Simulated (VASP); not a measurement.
# Bi in VASP: notebook

Bi is run at these levels: PBE+D3(BJ); tasks: single point.

Program: VASP 6.6.1. These are calculated values, not measurements. Logs are shortened: lines on timing, memory, paths and dates and some standing lists are left out, and cuts for length are marked.

### Step 1. The cell of the first run

The cell holds a slab with vacuum, 2 atoms: a = 4.241 Å, b = 4.241 Å, c = 19.751 Å, α = 90.00°, β = 90.00°, γ = 120.00°.

### Step 2. Single point, PBE+D3(BJ)

The input, INCAR:

```
SYSTEM = Bi
PREC     = Accurate       ! precision mode
ENCUT    = 400            ! plane-wave cutoff, eV
EDIFF    = 1E-6           ! SCF threshold, eV
ISMEAR   = 0              ! smearing method
SIGMA    = 0.05           ! smearing width, eV
LREAL    = .FALSE.        ! projectors in reciprocal space
LASPH    = .TRUE.         ! aspherical terms in the spheres
NELM     = 120            ! most SCF steps
ALGO     = Normal         ! electronic algorithm
ISIF     = 2              ! what is computed and relaxed
LWAVE    = .FALSE.        ! write WAVECAR
LCHARG   = .TRUE.         ! write CHGCAR
LDIPOL   = .TRUE.       
IDIPOL   = 3            
DIPOL    = 0.5 0.5 0.465
GGA      = PE             ! functional
IVDW     = 12             ! dispersion correction
LELF     = .TRUE.         ! ELF
LVHAR    = .TRUE.       
LVACPOTAV= .TRUE.       
NBANDS   = 22             ! bands
GGA_COMPAT= .FALSE.      
NELMDL   = -8
```

The input, KPOINTS:

```
regular mesh
0
G
  9 9 1
  0 0 0
```

The input, POSCAR:

```
Bi
1.0
    4.2407510713      0.0000000000      0.0000000000
   -2.1203755356      3.6725981589      0.0000000000
    0.0000000000      0.0000000000     19.7511757864
Bi
2
Direct
    0.0000000000      1.0000000000      0.5088899970
    0.3333333333      0.6666666667      0.4204319544
```

Potentials or basis: VASP PAW PBE potentials, release 64 (Bi_d).

Launch:

```bash
$ cat potpaw_PBE.64/Bi_d/POTCAR > POTCAR
$ mpirun -np 1 vasp_std > vasp.out
```

OUTCAR:

```text
SYSTEM = Bi
   PREC = Accurate
   ENCUT = 400
   EDIFF = 1E-6
   ISMEAR = 0
   LREAL = .FALSE.
   LASPH = .TRUE.
   NELM = 120
   ISIF = 2
   GGA = PE
   IVDW = 12
   NELMDL = -8
 IVDW          = 12

 ion  position               nearest neighbor table
   1  0.000  0.000  0.509-   2 3.01   2 3.01   2 3.01
   2  0.333  0.667  0.420-   1 3.01   1 3.01   1 3.01

  LATTYP: Found a hexagonal cell.
 ALAT       =     4.2407510713
 C/A-ratio  =     4.6574711541

  Lattice vectors:

 A1 = (   4.2407510713,   0.0000000000,   0.0000000000)
 A2 = (  -2.1203755356,   3.6725981589,   0.0000000000)
 A3 = (   0.0000000000,   0.0000000000,  19.7511757864)

Analysis of symmetry for initial positions (statically):
=====================================================================
 Subroutine PRICEL returns:
 Original cell was already a primitive cell.

 Routine SETGRP: Setting up the symmetry group for a
 hexagonal supercell.

 Subroutine GETGRP returns: Found 12 space group operations
 (whereof  6 operations were pure point group operations)
 out of a pool of 24 trial point group operations.

The static configuration has the point symmetry C_3v.
 The point group associated with its full space group is D_3d.

Analysis of symmetry for dynamics (positions and initial velocities):
=====================================================================
 Subroutine PRICEL returns:
 Original cell was already a primitive cell.

 Routine SETGRP: Setting up the symmetry group for a
 hexagonal supercell.

 Subroutine GETGRP returns: Found 12 space group operations
 (whereof  6 operations were pure point group operations)
 out of a pool of 24 trial point group operations.

The dynamic configuration has the point symmetry C_3v.
 The point group associated with its full space group is D_3d.

 Subroutine INISYM returns: Found 12 space group operations
 (whereof  6 operations are pure point group operations),
 and found     1 'primitive' translations

----------------------------------------------------------------------------------------

                                     Primitive cell

  volume of cell :     307.6162

  direct lattice vectors                    reciprocal lattice vectors
     4.240751071  0.000000000  0.000000000     0.235807286  0.136143400  0.000000000
    -2.120375536  3.672598159  0.000000000     0.000000000  0.272286800  0.000000000
     0.000000000  0.000000000 19.751175786     0.000000000  0.000000000  0.050629897

  length of vectors
[... 72 lines left out ...]
   NSW    =      0    number of steps for IOM
   IBRION =     -1    ionic relax: 0-MD 1-quasi-New 2-CG
   NFREE  =      0    steps in history (QN), initial steepest desc. (CG)
   ISIF   =      2    stress and relaxation
   ISYM   =      2    0-nonsym 1-usesym 2-fastsym
   POTIM  = 0.5000    time-step for ionic-motion
   TEBEG  =    0.0;   TEEND  =   0.0 temperature during run
   PSTRESS=    0.0 pullay stress
   NELECT =      30.0000    total number of electrons
   NUPDOWN=      -1.0000    fix difference up-down
   EMIN   =  10.00;   EMAX   =-10.00  energy-range for DOS
   EFERMI =   0.00;   METHOD = LEGACY
   ISMEAR =     0;   SIGMA  =   0.05  broadening in eV -4-tet -1-fermi 0-gaus
   EFERMI_NEDOS =   21; number of points for ismear=-14 and -15
   IALGO  =     38    algorithm
   IMIX   =      4    mixing-type and parameters
     AMIX     =   0.40;   BMIX     =  1.00
     AMIX_MAG =   1.60;   BMIX_MAG =  1.00
  volume/ion in A,a.u.               =     153.81      1037.95
  Fermi-wavevector in a.u.,A,eV,Ry     =   0.753550  1.424003  7.725904  0.567838
  Thomas-Fermi vector in A             =   1.851015
   LORBIT       =      0    0 simple, 1 ext, 2 COOP (PROOUT), +10 PAW based schemes
   GGA     = PE    functional components
   LHFCALC =     F    Hartree Fock is set to
   AEXX    =    0.0000 exact exchange contribution
   IVDW    =    12    specifies the selected vdW correction
   LEPSILON=     F    determine dielectric tensor
   LRPA    =     F    only Hartree local field effects (RPA)
 non-spin polarized calculation
 Gauss-broadening in eV      SIGMA  =   0.05
  energy-cutoff  :      400.00
  volume of cell :      307.62
 maximum number of plane-waves:      5609
 NGX is ok and might be reduce to    28

 dipolmoment           0.000000      0.000000      0.000019 electrons x Angstroem

 number of electron      29.9999996 magnetization

 dipolmoment           0.000000      0.000000     -0.000000 electrons x Angstroem

 Free energy of the ion-electron system (eV)
  ---------------------------------------------------
  ext. energy  EPLUGINS =         0.00000000
  ---------------------------------------------------
  free energy    TOTEN  =        -7.53307473 eV

  energy without entropy =       -7.53307473  energy(sigma->0) =       -7.53307473

 E-fermi :  -1.3466     XC(G=0):  -2.8490

 val. band max:       -1.5964663539   @ k =   0.0000   0.0000   0.0000
 cond. band min:      -1.0152429802   @ k =   0.0000   0.0000   0.0000
 fundamental gap:      0.5812233737
 Fermi energy:        -1.3466424761

 k-point     1 :       0.0000    0.0000    0.0000
  band No.  band energies     occupation
      1     -24.4043      2.00000
      2     -24.4043      2.00000
      3     -24.2631      2.00000
      4     -24.2631      2.00000
      5     -24.2438      2.00000
      6     -24.0711      2.00000
[... 289 lines left out ...]
     21       4.9626      0.00000
     22       5.4712      0.00000

------------------------ aborting loop because EDIFF is reached ----------------------------------------

 Edisp (eV)   -0.46004

 E8    (eV) :    -0.2424

  FORCE on cell =-STRESS in cart. coord.  units (eV):
  Direction    XX          YY          ZZ          XY          YZ          ZX
  --------------------------------------------------------------------------------------
  -------------------------------------------------------------------------------------
  Total       0.36259     0.36259     0.19415     0.00000     0.00000    -0.00000
  in kB       1.88849     1.88849     1.01121     0.00000     0.00000    -0.00000
  external pressure =        1.60 kB  Pullay stress =        0.00 kB

 VOLUME and BASIS-vectors are now :
 -----------------------------------------------------------------------------
  energy-cutoff  :      400.00
  volume of cell :      307.62
      direct lattice vectors                 reciprocal lattice vectors
     4.240751071  0.000000000  0.000000000     0.235807286  0.136143400  0.000000000
    -2.120375536  3.672598159  0.000000000     0.000000000  0.272286800  0.000000000
     0.000000000  0.000000000 19.751175786     0.000000000  0.000000000  0.050629897

 POSITION                                       TOTAL-FORCE (eV/Angst)
 -----------------------------------------------------------------------------------
      0.00000      0.00000     10.05118        -0.000000     -0.000000      0.142480
     -0.00000      2.44840      8.30403         0.000000      0.000000     -0.142480
 -----------------------------------------------------------------------------------
    total drift:                                0.000001     -0.000001      0.000005

  FREE ENERGIE OF THE ION-ELECTRON SYSTEM (eV)
  ---------------------------------------------------
  free  energy   TOTEN  =        -7.9931133823 eV

  energy  without entropy=       -7.9931133823  energy(sigma->0) =       -7.99311338

 vacuum level on the upper side and lower side of the slab         2.369         2.369
```

OSZICAR:

```text
N       E                     dE             d eps       ncg     rms          rms(c)
DAV:   1     0.200059185241E+03    0.20006E+03   -0.12977E+04   728   0.883E+02
DAV:   2     0.756174831458E+01   -0.19250E+03   -0.18919E+03   582   0.273E+02
DAV:   3    -0.708154764091E+01   -0.14643E+02   -0.14581E+02   630   0.964E+01
[... 16 lines left out ...]
DAV:  20    -0.753305839039E+01   -0.11529E-04   -0.23625E-06   474   0.762E-03    0.116E-03
DAV:  21    -0.753306444497E+01   -0.60546E-05   -0.16474E-07   456   0.279E-03    0.668E-04
DAV:  22    -0.753307082245E+01   -0.63775E-05   -0.21657E-07   452   0.228E-03    0.285E-04
DAV:  23    -0.753307423110E+01   -0.34087E-05   -0.15871E-07   458   0.118E-03    0.106E-04
DAV:  24    -0.753307472523E+01   -0.49413E-06   -0.17946E-08   436   0.532E-04
   1 F= -.79931134E+01 E0= -.79931134E+01  d E =-.100199E-13
```

stdout:

```text
POSCAR found type information on POSCAR Bi
 POSCAR found :  1 types and       2 ions
 scaLAPACK will be used
 LDA part: xc-table for (Slater+PW92), standard interpolation
 POSCAR, INCAR and KPOINTS ok, starting setup
 FFT: planning ... GRIDC
 FFT: planning ... GRID_SOFT
 FFT: planning ... GRID
 WAVECAR not read
 entering main loop
 -----------------------------------------------------------------------------
|                                                                             |
|           W    W    AA    RRRRR   N    N  II  N    N   GGGG   !!!           |
|           W    W   A  A   R    R  NN   N  II  NN   N  G    G  !!!           |
|           W    W  A    A  R    R  N N  N  II  N N  N  G       !!!           |
|           W WW W  AAAAAA  RRRRR   N  N N  II  N  N N  G  GGG   !            |
|           WW  WW  A    A  R   R   N   NN  II  N   NN  G    G                |
|           W    W  A    A  R    R  N    N  II  N    N   GGGG   !!!           |
|                                                                             |
|     Did not find any points to average over, which means that no vacuum     |
|     field-free region was found. Please increase the size of  your cell     |
|     in the dimension of the dipole correction to obtain accurate            |
|     workfunction values.                                                    |
|                                                                             |
 -----------------------------------------------------------------------------
```

Wall time 80 s (1 thread of Intel Xeon 8481C, shared host); peak memory 0.33 GiB.

Results:

| Quantity | Value |
| --- | --- |
| Free energy | -7.9931 eV |
| Largest force | 0.142 eV/Å |
| Dispersion energy per atom | -0.230 eV |

Forces in eV/Å, atoms in the order of the input:
```
Bi   0.000  0.000  0.142
Bi   0.000  0.000 -0.142
```

Levels at points of the mesh, in eV from the Fermi level:
| k point | band 12 | band 13 | band 14 | band 15 | band 16 | band 17 | band 18 | band 19 |
| --- | --- | --- | --- | --- | --- | --- | --- | --- |
| (0.00, 0.00, 0.00) | -8.88 | -1.36 | -0.25 | -0.25 | 0.33 | 2.32 | 2.32 | 3.35 |

Caveat: spin-orbit coupling is left out, which moves the levels of the heavy elements.

[end of part 1 of 2]
